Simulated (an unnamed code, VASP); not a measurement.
**Na2Cl in VASP and in the unnamed code**

```
Na Cl
1.0
     1.91231    1.10408    6.56121
    -1.91231    1.10408    6.56121
     0.00000   -2.20815    6.56121
Na Cl
2 1
Direct
  0.75393 0.75393 0.75393
  0.24607 0.24607 0.24607
  0.00000 0.00000 0.00000
```

Alike in both runs: task single point; functional r2SCAN; k mesh 12 × 12 × 12; occupations gaussian, width 0.1 eV; no spin polarisation.

|  | VASP | unnamed code |
| --- | --- | --- |
| version | VASP 6.6.1 | unnamed code |
| potentials or method | VASP PAW PBE potentials, release 64 (Na_pv, Cl) | scalar-relativistic, plane waves, PAW |
| plane-wave cutoff (eV) | 520 | 500 |
| valence electrons in the cell | 21 | 25 |

```csv
,VASP,unnamed code,unnamed code less VASP
gap on the k mesh at the Fermi level (eV),none,none,-
pressure (GPa),0.4,0.5,+0.11
"traceless stress, the component that is largest in VASP (GPa)",0.23,0.23,+0.001
rms of the force components (eV/Å),0.063,0.050,-0.0135
```

VASP's potentials were made for PBE, not for r2SCAN. Atom by atom the forces differ by 0.013 eV/Å (rms over components). A gap of «none» marks a metal or a gap that the smearing closes. With one functional, cell and mesh, what is left measures potentials, basis and numerics. VASP's potentials hold 21 valence electrons a cell and the unnamed code's 25, so a difference there can come from the potentials and not from the codes.

Time and hardware:

|  | VASP | unnamed code |
| --- | --- | --- |
| wall time | not given | 195 s |
| run on | 1 core | 1 thread |
| processor | AMD EPYC 9R45 (Zen 5) | Arm Neoverse N1 |
| launch command | `mpirun -np 1 vasp_std > vasp.out` | `dft run input.yaml --threads 1 --pin off --max-ram 2560MiB --backend cpu --events-out ev --progress --plain --runs-dir out` |

Each time is that of a single run on a host shared with other jobs, which can slow it. A run may also have computed things that aren't shown. The unnamed code was a development build. These times show the scale of the cost.
